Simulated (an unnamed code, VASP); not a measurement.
## One calculation of MgSe, two programs

```
Mg Se
1.0
     3.68278    0.00000    0.00000
     0.00000    4.81183    0.00000
     0.00000    0.00000    3.70564
Mg Se
1 1
Cartesian
  0.0000 2.4059 1.8528
  1.8414 2.4059 0.0000
```

Alike in both runs: functional PBE; k mesh 5 × 4 × 3; occupations gaussian, width 0.15 eV; no spin polarisation.

The unnamed code relaxed the structure, and its values are those at the end. VASP's run is a single point on that final structure, the one shown.

|  | VASP | unnamed code |
| --- | --- | --- |
| version | VASP 6.6.1 | unnamed code |
| potentials or method | VASP PAW PBE potentials, release 64 (Mg, Se), cutoff 600 eV | scalar-relativistic, plane waves, PAW |
| valence electrons in the cell | 8 | 26 |

|  | VASP | unnamed code | unnamed code less VASP |
| --- | --- | --- | --- |
| gap on the k mesh at the Fermi level (eV) | 1.59 | 1.59 | +0.006 |
| least direct gap on the mesh (eV) | 2.08 | 2.08 | +0.007 |
| pressure (GPa) | 0.2 | 0.2 | +0.03 |

With one functional, cell and mesh, what is left measures potentials, basis and numerics. VASP's potentials hold 8 valence electrons a cell and the unnamed code's 26, so a difference there can come from the potentials and not from the codes.

The k mesh is coarse, so the values compare programs but aren't converged.

Run times:

|  | unnamed code | VASP |
| --- | --- | --- |
| wall time | 33 s | not given |
| run on | 1 thread | 1 core |
| processor | Intel Xeon at 2.3 GHz | Intel Xeon 6975P-C (Granite Rapids) |
| launch command | `dft run input.yaml --threads 1 --pin off --max-ram 2304MiB --backend cpu --events-out ev --progress --plain --runs-dir out` | `mpirun -np 1 vasp_std > vasp.out` |

Each run was timed once on a shared host, so it is rough. The unnamed code's time covers its whole relaxation, of 16 steps. The unnamed code was a development build.
